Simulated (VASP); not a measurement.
# Si in VASP: single point with PBEsol

Aim: the single point of Si with PBEsol.

Everything below comes from runs of VASP 6.6.1. Logs are shortened: lines on timing, memory, paths and dates and some standing lists are left out, and cuts for length are marked.

## Step 1: The cell of the first run

The cell holds a slab with vacuum, 12 atoms: a = 3.840 Å, b = 5.431 Å, c = 27.601 Å, α = 90.00°, β = 90.00°, γ = 90.00°.

## Step 2: Single point, PBEsol

File INCAR:

```
PREC = Accurate
ENCUT = 520
EDIFF = 1E-6
ISMEAR = 0
SIGMA = 0.1
LREAL = False
LASPH = True
NELM = 80
ALGO = Normal
ISIF = 2
LWAVE = False
LCHARG = False
LDIPOL = True
IDIPOL = 3
DIPOL = 0.5 0.5 0.499
GGA = PS
NBANDS = 36
KPAR = 4
```

File KPOINTS:

```
Automatic mesh
0
Gamma
  22 16 1
```

File POSCAR:

```
Si
1.0
    3.8402545000      0.0000000000      0.0000000000
    0.0000000000      5.4309400000      0.0000000000
    0.0000000000      0.0000000000     27.6006362294
Si
12
Direct
    0.5000000000      0.0000000000      0.3260794398
    0.0000000000      0.2500000000      0.3260794398
    0.0000000000      0.5000000000      0.3956476599
    0.5000000000      0.7500000000      0.3956476599
    0.5000000000      0.0000000000      0.4652158900
    0.0000000000      0.2500000000      0.4652158900
    0.0000000000      0.5014712635      0.5348202435
    0.5000000000      0.7485287365      0.5348202435
    0.5000000000      0.0067606182      0.6034214895
    0.0000000000      0.2432393818      0.6034214895
    0.0000000000      0.5149932547      0.6667151891
    0.5000000000      0.7350067453      0.6667151891
```

Potentials or basis: VASP PAW PBE potentials, release 64 (Si).

On the command line:

```bash
$ cat potpaw_PBE.64/Si/POTCAR > POTCAR
$ mpirun -np 4 vasp_std > vasp.out
```

OUTCAR:

```text
PREC = Accurate
   ENCUT = 520
   EDIFF = 1E-6
   ISMEAR = 0
   LREAL = False
   LASPH = True
   NELM = 80
   ISIF = 2
   GGA = PS

 ion  position               nearest neighbor table
   1  0.500  0.000  0.326-   4 2.35   2 2.35   2 2.35
   2  0.000  0.250  0.326-   3 2.35   1 2.35   1 2.35
   3  0.000  0.500  0.396-   2 2.35   4 2.35   4 2.35   6 2.35
   4  0.500  0.750  0.396-   1 2.35   3 2.35   3 2.35   5 2.35
   5  0.500  0.000  0.465-   6 2.35   6 2.35   4 2.35   8 2.36
   6  0.000  0.250  0.465-   5 2.35   5 2.35   3 2.35   7 2.36
   7  0.000  0.501  0.535-   8 2.34   8 2.34  10 2.36   6 2.36
   8  0.500  0.749  0.535-   7 2.34   7 2.34   9 2.36   5 2.36
   9  0.500  0.007  0.603-  12 2.29  10 2.31  10 2.31   8 2.36
  10  0.000  0.243  0.603-  11 2.29   9 2.31   9 2.31   7 2.36
  11  0.000  0.515  0.667-  12 2.26  12 2.26  10 2.29
  12  0.500  0.735  0.667-  11 2.26  11 2.26   9 2.29

  LATTYP: Found a simple orthorhombic cell.
 ALAT       =     3.8402545000
 B/A-ratio  =     1.4142135632
 C/A-ratio  =     7.1871893463

  Lattice vectors:

 A1 = (   3.8402545000,   0.0000000000,   0.0000000000)
 A2 = (   0.0000000000,   5.4309400000,   0.0000000000)
 A3 = (   0.0000000000,   0.0000000000,  27.6006362294)

Analysis of symmetry for initial positions (statically):
=====================================================================
 Subroutine PRICEL returns:
 Original cell was already a primitive cell.

 Routine SETGRP: Setting up the symmetry group for a
 simple orthorhombic supercell.

 Subroutine GETGRP returns: Found  4 space group operations
 (whereof  2 operations were pure point group operations)
 out of a pool of  8 trial point group operations.

The static configuration has the point symmetry C_1h.
 The point group associated with its full space group is C_2v.

Analysis of symmetry for dynamics (positions and initial velocities):
=====================================================================
 Subroutine PRICEL returns:
 Original cell was already a primitive cell.

 Routine SETGRP: Setting up the symmetry group for a
 simple orthorhombic supercell.

 Subroutine GETGRP returns: Found  4 space group operations
 (whereof  2 operations were pure point group operations)
 out of a pool of  8 trial point group operations.

The dynamic configuration has the point symmetry C_1h.
 The point group associated with its full space group is C_2v.

 Subroutine INISYM returns: Found  4 space group operations
 (whereof  2 operations are pure point group operations),
 and found     1 'primitive' translations

----------------------------------------------------------------------------------------

                                     Primitive cell

  volume of cell :     575.6442

  direct lattice vectors                    reciprocal lattice vectors
     3.840254500  0.000000000  0.000000000     0.260399408  0.000000000  0.000000000
     0.000000000  5.430940000  0.000000000     0.000000000  0.184130187  0.000000000
     0.000000000  0.000000000 27.600636229     0.000000000  0.000000000  0.036231049

  length of vectors
     3.840254500  5.430940000 27.600636229     0.260399408  0.184130187  0.036231049

  position of ions in fractional coordinates (direct lattice)
     0.500000000  0.000000000  0.326079440
     0.000000000  0.250000000  0.326079440
     0.000000000  0.500000000  0.395647660
     0.500000000  0.750000000  0.395647660
     0.500000000  0.000000000  0.465215890
     0.000000000  0.250000000  0.465215890
     0.000000000  0.501471264  0.534820244
     0.500000000  0.748528736  0.534820244
     0.500000000  0.006760618  0.603421490
     0.000000000  0.243239382  0.603421490
     0.000000000  0.514993255  0.666715189
     0.500000000  0.735006745  0.666715189

  ion indices of the primitive-cell ions
   primitive index   ion index
                 1           1
                 2           2
                 3           3
                 4           4
                 5           5
                 6           6
                 7           7
                 8           8
                 9           9
                10          10
                11          11
                12          12

----------------------------------------------------------------------------------------

 KPOINTS: Automatic mesh

Automatic generation of k-mesh.
 Grid dimensions read from file:
 generate k-points for:   22   16    1

 Generating k-lattice:

  Cartesian coordinates                     Fractional coordinates (reciprocal lattice)
     0.011836337  0.000000000  0.000000000     0.045454545  0.000000000  0.000000000
     0.000000000  0.011508137  0.000000000     0.000000000  0.062500000  0.000000000
     0.000000000  0.000000000  0.036231049     0.000000000  0.000000000  1.000000000

  Length of vectors
     0.011836337  0.011508137  0.036231049

  Shift w.r.t. Gamma in fractional coordinates (k-lattice)
     0.000000000  0.000000000  0.000000000

 Subroutine IBZKPT returns following result:
 ===========================================

 Found    108 irreducible k-points:

 Following reciprocal coordinates:
            Coordinates               Weight
  0.000000  0.000000  0.000000      1.000000
  0.045455  0.000000  0.000000      2.000000
  0.090909  0.000000  0.000000      2.000000
  0.136364  0.000000  0.000000      2.000000
  0.181818  0.000000  0.000000      2.000000
  0.227273  0.000000  0.000000      2.000000
[... 16 lines left out ...]
  0.454545  0.062500  0.000000      4.000000
  0.500000  0.062500  0.000000      2.000000
 [... further k-points ...]
   k-points           NKPTS =    108   k-points in BZ     NKDIM =    108   number of bands    NBANDS=     36
   number of dos      NEDOS =    301   number of ions     NIONS =     12
   total plane-waves  NPLWV = 252000
   dimension x,y,z NGX =    30 NGY =   40 NGZ =  210
   dimension x,y,z NGXF=    60 NGYF=   80 NGZF=  420
   ions per type =              12
   NGX,Y,Z   is equivalent  to a cutoff of  12.99, 12.24, 12.65 a.u.
   NGXF,Y,Z  is equivalent  to a cutoff of  25.97, 24.49, 25.30 a.u.
 SYSTEM =  unknown system
   PREC   = accura    normal or accurate (medium, high low for compatibility)
   ISTART =      0    job   : 0-new  1-cont  2-samecut
   ICHARG =      2    charge: 1-file 2-atom 10-const
   ISPIN  =      1    spin polarized calculation?
   LNONCOLLINEAR =      F non collinear calculations
   LSORBIT =      F    spin-orbit coupling
   LASPH  =      T    aspherical Exc in radial PAW
   ENCUT  =  520.0 eV  38.22 Ry    6.18 a.u.   7.14 10.10 51.32*2*pi/ulx,y,z
   NELM   =     80;   NELMIN=  2; NELMDL= -5     # of ELM steps
   EDIFF  = 0.1E-05   stopping-criterion for ELM
   LREAL  =      F    real-space projection
   EDIFFG = 0.1E-04   stopping-criterion for IOM
   NSW    =      0    number of steps for IOM
   IBRION =     -1    ionic relax: 0-MD 1-quasi-New 2-CG
   NFREE  =      0    steps in history (QN), initial steepest desc. (CG)
   ISIF   =      2    stress and relaxation
   ISYM   =      2    0-nonsym 1-usesym 2-fastsym
   POTIM  = 0.5000    time-step for ionic-motion
   TEBEG  =    0.0;   TEEND  =   0.0 temperature during run
   PSTRESS=    0.0 pullay stress
   NELECT =      48.0000    total number of electrons
   NUPDOWN=      -1.0000    fix difference up-down
   EMIN   =  10.00;   EMAX   =-10.00  energy-range for DOS
   EFERMI =   0.00;   METHOD = LEGACY
   ISMEAR =     0;   SIGMA  =   0.10  broadening in eV -4-tet -1-fermi 0-gaus
   EFERMI_NEDOS =   21; number of points for ismear=-14 and -15
   IALGO  =     38    algorithm
   IMIX   =      4    mixing-type and parameters
     AMIX     =   0.40;   BMIX     =  1.00
     AMIX_MAG =   1.60;   BMIX_MAG =  1.00
  volume/ion in A,a.u.               =      47.97       323.72
  Fermi-wavevector in a.u.,A,eV,Ry     =   0.715216  1.351562  6.959841  0.511534
  Thomas-Fermi vector in A             =   1.803319
   LORBIT       =      0    0 simple, 1 ext, 2 COOP (PROOUT), +10 PAW based schemes
   GGA     = PS    functional components
   LHFCALC =     F    Hartree Fock is set to
   AEXX    =    0.0000 exact exchange contribution
   IVDW    =     0    specifies the selected vdW correction
   LEPSILON=     F    determine dielectric tensor
   LRPA    =     F    only Hartree local field effects (RPA)
 non-spin polarized calculation
 Gauss-broadening in eV      SIGMA  =   0.10
  energy-cutoff  :      520.00
  volume of cell :      575.64
 maximum number of plane-waves:     15564
 NGX is ok and might be reduce to    30

 dipolmoment           0.000000      0.000000      0.007765 electrons x Angstroem

 number of electron      47.9999999 magnetization

 dipolmoment           0.000000      0.000000     -0.019278 electrons x Angstroem

 Free energy of the ion-electron system (eV)
  ---------------------------------------------------
  ext. energy  EPLUGINS =         0.00000000
  ---------------------------------------------------
  free energy    TOTEN  =       -64.01337350 eV

  energy without entropy =      -63.97850211  energy(sigma->0) =      -63.99593781

 E-fermi :  -0.4004     XC(G=0):  -4.5632

 val. band max:       -0.4051922018   @ k =   0.5000   0.1250   0.0000
 cond. band min:      -0.3979592021   @ k =   0.3182   0.4375   0.0000
 fundamental gap:      0.0072329997
 Fermi energy:        -0.4004306423

 k-point     1 :       0.0000    0.0000    0.0000
  band No.  band energies     occupation
      1     -12.3721      2.00000
      2     -11.7325      2.00000
      3     -10.7563      2.00000
      4      -9.6438      2.00000
      5      -8.7905      2.00000
      6      -8.4087      2.00000
[... 28 lines left out ...]
     35       2.6422      0.00000
     36       2.9123      0.00000
[... 866 lines left out ...]
      6      -8.6275      2.00000
[... 28 lines left out ...]
     35       3.4592      0.00000
     36       3.4592      0.00000

 [... further k-points ...]

------------------------ aborting loop because EDIFF is reached ----------------------------------------

 vacuum level on the upper side and lower side of the slab       (xc-potential included)        -0.232        -0.063

  FORCE on cell =-STRESS in cart. coord.  units (eV):
  Direction    XX          YY          ZZ          XY          YZ          ZX
  --------------------------------------------------------------------------------------
  -------------------------------------------------------------------------------------
  Total        0.6618563      1.5835660     -0.4885875      0.0000000      0.0000000      0.0000000
  in kB        1.8421296      4.4075032     -1.3598745      0.0000000      0.0000000      0.0000000
  external PRESSURE =       1.6299194 kB  Pullay stress =       0.0000000 kB

 VOLUME and BASIS-vectors are now :
 -----------------------------------------------------------------------------
  energy-cutoff  :      520.00
  volume of cell :      575.64
      direct lattice vectors                 reciprocal lattice vectors
     3.840254500  0.000000000  0.000000000     0.260399408  0.000000000  0.000000000
     0.000000000  5.430940000  0.000000000     0.000000000  0.184130187  0.000000000
     0.000000000  0.000000000 27.600636229     0.000000000  0.000000000  0.036231049

 POSITION                                       TOTAL-FORCE (eV/Angst)
 -----------------------------------------------------------------------------------
      1.92013      0.00000      9.00000         0.000000      0.543386      0.224708
      0.00000      1.35773      9.00000         0.000000     -0.543386      0.224708
      0.00000      2.71547     10.92013         0.000000      0.091378     -0.258003
      1.92013      4.07320     10.92013         0.000000     -0.091378     -0.258003
      1.92013      0.00000     12.84025         0.000000      0.103988     -0.000552
      0.00000      1.35773     12.84025         0.000000     -0.103988     -0.000552
      0.00000      2.72346     14.76138         0.000000      0.005813      0.009055
      1.92013      4.06521     14.76138         0.000000     -0.005813      0.009055
      1.92013      0.03672     16.65482         0.000000     -0.020954      0.013861
      0.00000      1.32102     16.65482         0.000000      0.020954      0.013861
      0.00000      2.79690     18.40176         0.000000     -0.004147      0.010930
      1.92013      3.99178     18.40176         0.000000      0.004147      0.010930
 -----------------------------------------------------------------------------------
    total drift:                               -0.000000     -0.000000      0.000025

  FREE ENERGIE OF THE ION-ELECTRON SYSTEM (eV)
  ---------------------------------------------------
  free  energy   TOTEN  =       -64.0133735049 eV

  energy  without entropy=      -63.9785021063  energy(sigma->0) =      -63.99593781

 vacuum level on the upper side and lower side of the slab         4.250         4.417
```

Run time: 14 min. Hardware: 4 MPI ranks of Intel Xeon Platinum 8559C (Emerald Rapids), shared host; peak memory 1.5 GiB.

What came out:

* Free energy: -64.0134 eV
* Largest force: 0.588 eV/Å
* Band gap on the k mesh: zero (bands 24 and 25 overlap by 0.46 eV)

Forces in eV/Å, atoms in the order of the input:
```
Si   0.000  0.543  0.225
Si   0.000 -0.543  0.225
Si   0.000  0.091 -0.258
Si   0.000 -0.091 -0.258
Si   0.000  0.104 -0.001
Si   0.000 -0.104 -0.001
Si   0.000  0.006  0.009
Si   0.000 -0.006  0.009
Si   0.000 -0.021  0.014
Si   0.000  0.021  0.014
Si   0.000 -0.004  0.011
Si   0.000  0.004  0.011
```

Levels at points of the mesh, in eV from the Fermi level:
```csv
k point,band 20,band 21,band 22,band 23,band 24,band 25,band 26,band 27,band 28,band 29
"(0.00, 0.00, 0.00)",-1.04,-0.54,-0.43,-0.18,0.25,0.44,0.57,1.16,1.47,1.96
"(0.50, 0.00, 0.00)",-2.73,-2.17,-2.17,-0.43,-0.43,-0.13,-0.13,1.10,1.10,1.29
"(0.00, 0.50, 0.00)",-1.65,-1.42,-1.06,-0.32,-0.13,-0.05,0.07,1.79,1.83,1.90
"(0.50, 0.50, 0.00)",-2.48,-1.61,-1.61,-0.38,-0.38,0.27,0.27,2.46,2.46,3.10
```

Caveat: the PAW data sets were made with another functional, which shifts forces and pressure a little.
